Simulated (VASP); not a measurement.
# Sc2Ga3N3 (P6/mmm) in VASP: single point with PBE

Aim: the single point of Sc2Ga3N3 with PBE.

Everything below comes from runs of VASP 6.6.1. Logs are shortened: lines on timing, memory, paths and dates and some standing lists are left out, and cuts for length are marked.

### Step 1. The cell of the first run

Symmetry: P6/mmm, No. 191, hexagonal system. Conventional cell: a = 4.385 Å, b = 4.385 Å, c = 9.114 Å, α = 90.00°, β = 90.00°, γ = 120.00°. Within 2.4 Å of Sc (site symmetry 6mm) lie 1 N at 1.80 Å. Within 3.3 Å of Ga (site symmetry -6m2) lie 6 Ga at 2.53 Å. Within 3.3 Å of Ga (site symmetry 6/mmm) lie 6 Ga at 2.53 Å and 2 Sc at 2.76 Å. Within 3.3 Å of N (site symmetry -6m2) lie 6 N at 2.53 Å and 6 Sc at 3.11 Å. Within 2.4 Å of N (site symmetry 6/mmm) lie 2 Sc at 1.80 Å.

The cell was generated, and may not be a known phase.

### Step 2. Single point, PBE

The input, INCAR:

```
PREC     = Accurate       # precision mode
ENCUT    = 600            # plane-wave cutoff, eV
EDIFF    = 1E-6           # SCF threshold, eV
ISMEAR   = 0              # smearing method
SIGMA    = 0.15           # smearing width, eV
LREAL    = F              # projectors in reciprocal space
LASPH    = T              # aspherical terms in the spheres
NELM     = 120            # most SCF steps
ALGO     = Normal         # electronic algorithm
ISIF     = 2              # what is computed and relaxed
LWAVE    = F              # write WAVECAR
LCHARG   = F              # write CHGCAR
GGA      = PE             # functional
NBANDS   = 48             # bands
GGA_COMPAT= F
```

The input, KPOINTS:

```
regular mesh
0
Gamma
  3 3 2
```

The input, POSCAR:

```
Sc2Ga3N3
1.0
    4.3845177919      0.0000000029      0.0000000000
   -2.1922588985      3.7971037897      0.0000000000
    0.0000000000      0.0000000000      9.1137517850
Sc Ga N
2 3 3
Direct
    0.0000000000      0.0000000000      0.3025329524
    0.0000000000      0.0000000000      0.6974670476
    0.3333333333      0.6666666667      0.0000000000
    0.6666666667      0.3333333333      0.0000000000
    0.0000000000      0.0000000000      0.0000000000
    0.3333333333      0.6666666667      0.5000000000
    0.6666666667      0.3333333333      0.5000000000
    0.0000000000      0.0000000000      0.5000000000
```

Potentials or basis: VASP PAW PBE potentials, release 64 (Sc_sv, Ga_d, N).

Command:

```console
> cat potpaw_PBE.64/Sc_sv/POTCAR potpaw_PBE.64/Ga_d/POTCAR potpaw_PBE.64/N/POTCAR > POTCAR
> mpirun -np 1 vasp_std > vasp.out
```

OUTCAR:

```text
PREC = Accurate
   ENCUT = 600
   EDIFF = 1E-6
   ISMEAR = 0
   LREAL = F
   LASPH = T
   NELM = 120
   ISIF = 2
   GGA = PE

 ion  position               nearest neighbor table
   1  0.000  0.000  0.303-   8 1.80   5 2.76
   2  0.000  0.000  0.697-   8 1.80   5 2.76
   3  0.333  0.667  0.000-   4 2.53   4 2.53   5 2.53   5 2.53   5 2.53   4 2.53
   4  0.667  0.333  0.000-   3 2.53   3 2.53   5 2.53   5 2.53   5 2.53   3 2.53
   5  0.000  0.000  0.000-   3 2.53   4 2.53   4 2.53   3 2.53   4 2.53   3 2.53   1 2.76   2 2.76

   6  0.333  0.667  0.500-
   7  0.667  0.333  0.500-
   8  0.000  0.000  0.500-   1 1.80   2 1.80

  LATTYP: Found a hexagonal cell.
 ALAT       =     4.3845177919
 C/A-ratio  =     2.0786212344

  Lattice vectors:

 A1 = (   4.3845177919,   0.0000000029,   0.0000000000)
 A2 = (  -2.1922588985,   3.7971037897,   0.0000000000)
 A3 = (   0.0000000000,   0.0000000000,   9.1137517850)

Analysis of symmetry for initial positions (statically):
=====================================================================
 Subroutine PRICEL returns:
 Original cell was already a primitive cell.

 Routine SETGRP: Setting up the symmetry group for a
 hexagonal supercell.

 Subroutine GETGRP returns: Found 24 space group operations
 (whereof 24 operations were pure point group operations)
 out of a pool of 24 trial point group operations.

The static configuration has the point symmetry D_6h.

Analysis of symmetry for dynamics (positions and initial velocities):
=====================================================================
 Subroutine PRICEL returns:
 Original cell was already a primitive cell.

 Routine SETGRP: Setting up the symmetry group for a
 hexagonal supercell.

 Subroutine GETGRP returns: Found 24 space group operations
 (whereof 24 operations were pure point group operations)
 out of a pool of 24 trial point group operations.

The dynamic configuration has the point symmetry D_6h.

 Subroutine INISYM returns: Found 24 space group operations
 (whereof 24 operations are pure point group operations),
 and found     1 'primitive' translations

----------------------------------------------------------------------------------------

                                     Primitive cell

  volume of cell :     151.7300

  direct lattice vectors                    reciprocal lattice vectors
     4.384517792  0.000000003  0.000000000     0.228075252  0.131679308  0.000000000
    -2.192258898  3.797103790  0.000000000    -0.000000000  0.263358616  0.000000000
     0.000000000  0.000000000  9.113751785     0.000000000  0.000000000  0.109724296

  length of vectors
     4.384517792  4.384517792  9.113751785     0.263358616  0.263358616  0.109724296

  position of ions in fractional coordinates (direct lattice)
     0.000000000  0.000000000  0.302532952
     0.000000000  0.000000000  0.697467048
     0.333333333  0.666666667  0.000000000
     0.666666667  0.333333333  0.000000000
     0.000000000  0.000000000  0.000000000
     0.333333333  0.666666667  0.500000000
     0.666666667  0.333333333  0.500000000
     0.000000000  0.000000000  0.500000000

  ion indices of the primitive-cell ions
   primitive index   ion index
                 1           1
                 2           2
                 3           3
                 4           4
                 5           5
                 6           6
                 7           7
                 8           8

----------------------------------------------------------------------------------------

 KPOINTS: regular mesh

Automatic generation of k-mesh.
 Grid dimensions read from file:
 generate k-points for:    3    3    2

 Generating k-lattice:

  Cartesian coordinates                     Fractional coordinates (reciprocal lattice)
     0.076025084  0.043893103  0.000000000     0.333333333  0.000000000  0.000000000
    -0.000000000  0.087786205  0.000000000     0.000000000  0.333333333  0.000000000
     0.000000000  0.000000000  0.054862148     0.000000000  0.000000000  0.500000000

  Length of vectors
     0.087786205  0.087786205  0.054862148

  Shift w.r.t. Gamma in fractional coordinates (k-lattice)
     0.000000000  0.000000000  0.000000000

 Subroutine IBZKPT returns following result:
 ===========================================

 Found      6 irreducible k-points:

 Following reciprocal coordinates:
            Coordinates               Weight
  0.000000  0.000000  0.000000      1.000000
  0.333333 -0.000000  0.000000      6.000000
  0.333333  0.333333  0.000000      2.000000
  0.000000  0.000000  0.500000      1.000000
  0.333333 -0.000000  0.500000      6.000000
  0.333333  0.333333  0.500000      2.000000
   k-points           NKPTS =      6   k-points in BZ     NKDIM =      6   number of bands    NBANDS=     48
   number of dos      NEDOS =    301   number of ions     NIONS =      8
   total plane-waves  NPLWV = 103680
   dimension x,y,z NGX =    36 NGY =   36 NGZ =   80
   dimension x,y,z NGXF=    72 NGYF=   72 NGZF=  160
   ions per type =               2   3   3
   NGX,Y,Z   is equivalent  to a cutoff of  13.65, 13.65, 14.59 a.u.
   NGXF,Y,Z  is equivalent  to a cutoff of  27.30, 27.30, 29.19 a.u.
 SYSTEM =  unknown system
   PREC   = accura    normal or accurate (medium, high low for compatibility)
   ISTART =      0    job   : 0-new  1-cont  2-samecut
   ICHARG =      2    charge: 1-file 2-atom 10-const
   ISPIN  =      1    spin polarized calculation?
   LNONCOLLINEAR =      F non collinear calculations
   LSORBIT =      F    spin-orbit coupling
   LASPH  =      T    aspherical Exc in radial PAW
   ENCUT  =  600.0 eV  44.10 Ry    6.64 a.u.   8.76  8.76 18.20*2*pi/ulx,y,z
   NELM   =    120;   NELMIN=  2; NELMDL= -5     # of ELM steps
   EDIFF  = 0.1E-05   stopping-criterion for ELM
   LREAL  =      F    real-space projection
   EDIFFG = 0.1E-04   stopping-criterion for IOM
   NSW    =      0    number of steps for IOM
   IBRION =     -1    ionic relax: 0-MD 1-quasi-New 2-CG
   NFREE  =      0    steps in history (QN), initial steepest desc. (CG)
   ISIF   =      2    stress and relaxation
   ISYM   =      2    0-nonsym 1-usesym 2-fastsym
   POTIM  = 0.5000    time-step for ionic-motion
   TEBEG  =    0.0;   TEEND  =   0.0 temperature during run
   PSTRESS=    0.0 pullay stress
   NELECT =      76.0000    total number of electrons
   NUPDOWN=      -1.0000    fix difference up-down
   EMIN   =  10.00;   EMAX   =-10.00  energy-range for DOS
   EFERMI =   0.00;   METHOD = LEGACY
   ISMEAR =     0;   SIGMA  =   0.15  broadening in eV -4-tet -1-fermi 0-gaus
   EFERMI_NEDOS =   21; number of points for ismear=-14 and -15
   IALGO  =     38    algorithm
   IMIX   =      4    mixing-type and parameters
     AMIX     =   0.40;   BMIX     =  1.00
     AMIX_MAG =   1.60;   BMIX_MAG =  1.00
  volume/ion in A,a.u.               =      18.97       127.99
  Fermi-wavevector in a.u.,A,eV,Ry     =   1.300136  2.456901 22.998665  1.690354
  Thomas-Fermi vector in A             =   2.431355
   LORBIT       =      0    0 simple, 1 ext, 2 COOP (PROOUT), +10 PAW based schemes
   GGA     = PE    functional components
   LHFCALC =     F    Hartree Fock is set to
   AEXX    =    0.0000 exact exchange contribution
   IVDW    =     0    specifies the selected vdW correction
   LEPSILON=     F    determine dielectric tensor
   LRPA    =     F    only Hartree local field effects (RPA)
 non-spin polarized calculation
 Gauss-broadening in eV      SIGMA  =   0.15
  energy-cutoff  :      600.00
  volume of cell :      151.73
 maximum number of plane-waves:      5119
 NGX is ok and might be reduce to    36

 number of electron      75.9999993 magnetization

 Free energy of the ion-electron system (eV)
  ---------------------------------------------------
  ext. energy  EPLUGINS =         0.00000000
  ---------------------------------------------------
  free energy    TOTEN  =       -37.04934049 eV

  energy without entropy =      -37.01233420  energy(sigma->0) =      -37.03083735

 E-fermi :   3.1430     XC(G=0):  -9.6917

 val. band max:        3.0388832237   @ k =   0.0000   0.0000   0.0000
 cond. band min:       3.1870979610   @ k =   0.3333   0.3333   0.0000
 fundamental gap:      0.1482147373
 Fermi energy:         3.1429600763

 k-point     1 :       0.0000    0.0000    0.0000
  band No.  band energies     occupation
      1     -46.5488      2.00000
      2     -46.5443      2.00000
      3     -25.3111      2.00000
      4     -25.2634      2.00000
      5     -25.2634      2.00000
      6     -25.2547      2.00000
[... 40 lines left out ...]
     47       5.1724      0.00000
     48       5.1724      0.00000

 k-point     2 :       0.3333   -0.0000    0.0000
  band No.  band energies     occupation
      1     -46.5483      2.00000
      2     -46.5439      2.00000
      3     -25.3089      2.00000
      4     -25.2717      2.00000
      5     -25.2655      2.00000
      6     -25.2623      2.00000
[... 40 lines left out ...]
     47       5.6001      0.00000
     48       6.5403      0.00000

 k-point     3 :       0.3333    0.3333    0.0000
  band No.  band energies     occupation
      1     -46.5481      2.00000
      2     -46.5437      2.00000
      3     -25.3078      2.00000
      4     -25.2711      2.00000
      5     -25.2711      2.00000
      6     -25.2619      2.00000
[... 40 lines left out ...]
     47       6.3108      0.00000
     48       6.4318      0.00000

 k-point     4 :       0.0000    0.0000    0.5000
  band No.  band energies     occupation
      1     -46.5487      2.00000
      2     -46.5443      2.00000
      3     -25.3092      2.00000
      4     -25.2634      2.00000
      5     -25.2634      2.00000
      6     -25.2547      2.00000
[... 40 lines left out ...]
     47       5.1034      0.00000
     48       5.1909      0.00000

 k-point     5 :       0.3333   -0.0000    0.5000
  band No.  band energies     occupation
      1     -46.5483      2.00000
      2     -46.5439      2.00000
      3     -25.3071      2.00000
      4     -25.2717      2.00000
      5     -25.2655      2.00000
      6     -25.2623      2.00000
[... 40 lines left out ...]
     47       5.5651      0.00000
     48       6.2433      0.00000

 k-point     6 :       0.3333    0.3333    0.5000
  band No.  band energies     occupation
      1     -46.5481      2.00000
      2     -46.5437      2.00000
      3     -25.3060      2.00000
      4     -25.2712      2.00000
      5     -25.2712      2.00000
      6     -25.2619      2.00000
[... 40 lines left out ...]
     47       5.5323      0.00000
     48       6.1598      0.00000

------------------------ aborting loop because EDIFF is reached ----------------------------------------

  FORCE on cell =-STRESS in cart. coord.  units (eV):
  Direction    XX          YY          ZZ          XY          YZ          ZX
  --------------------------------------------------------------------------------------
  -------------------------------------------------------------------------------------
  Total        0.0092178      0.0092178      0.8979591     -0.0000000      0.0000000      0.0000000
  in kB        0.0973342      0.0973342      9.4819059     -0.0000000      0.0000000      0.0000000
  external PRESSURE =       3.2255247 kB  Pullay stress =       0.0000000 kB

 VOLUME and BASIS-vectors are now :
 -----------------------------------------------------------------------------
  energy-cutoff  :      600.00
  volume of cell :      151.73
      direct lattice vectors                 reciprocal lattice vectors
     4.384517792  0.000000003  0.000000000     0.228075252  0.131679308  0.000000000
    -2.192258898  3.797103790  0.000000000    -0.000000000  0.263358616  0.000000000
     0.000000000  0.000000000  9.113751785     0.000000000  0.000000000  0.109724296

 POSITION                                       TOTAL-FORCE (eV/Angst)
 -----------------------------------------------------------------------------------
      0.00000      0.00000      2.75721        -0.000000      0.000000     -0.093094
      0.00000      0.00000      6.35654        -0.000000      0.000000      0.093094
     -0.00000      2.53140      0.00000         0.000000      0.000000      0.000000
      2.19226      1.26570      0.00000        -0.000000     -0.000000      0.000000
      0.00000      0.00000      0.00000        -0.000000      0.000000      0.000000
     -0.00000      2.53140      4.55688         0.000000     -0.000000      0.000000
      2.19226      1.26570      4.55688        -0.000000     -0.000000      0.000000
      0.00000      0.00000      4.55688        -0.000000      0.000000      0.000000
 -----------------------------------------------------------------------------------
    total drift:                                0.000000      0.000000      0.000000

  FREE ENERGIE OF THE ION-ELECTRON SYSTEM (eV)
  ---------------------------------------------------
  free  energy   TOTEN  =       -37.0493404878 eV

  energy  without entropy=      -37.0123342045  energy(sigma->0) =      -37.03083735
```

Wall time 97 s (1 thread of Intel Xeon 8481C, shared host); peak memory 0.32 GiB.

Results:

```yaml
Free_energy: -37.0493 eV
Pressure: 0.3 GPa
Largest_force: 0.093 eV/Å
Band_gap_on_the_k_mesh: zero (bands 38 and 39 overlap by 0.15 eV)
```

Forces on the atoms (eV/Å):
```
Sc   0.000  0.000 -0.093
Sc   0.000  0.000  0.093
Ga   0.000  0.000  0.000
Ga   0.000  0.000  0.000
Ga   0.000  0.000  0.000
N    0.000  0.000  0.000
N    0.000  0.000  0.000
N    0.000  0.000  0.000
```

Stress tensor (GPa, compression positive):
```
0.01 0.00 0.00
0.00 0.01 0.00
0.00 0.00 0.95
```

Caveat: the k points lie up to 0.55 Å⁻¹ apart.

The gap in the log of VASP goes by the Fermi energy; the results here count the filled bands.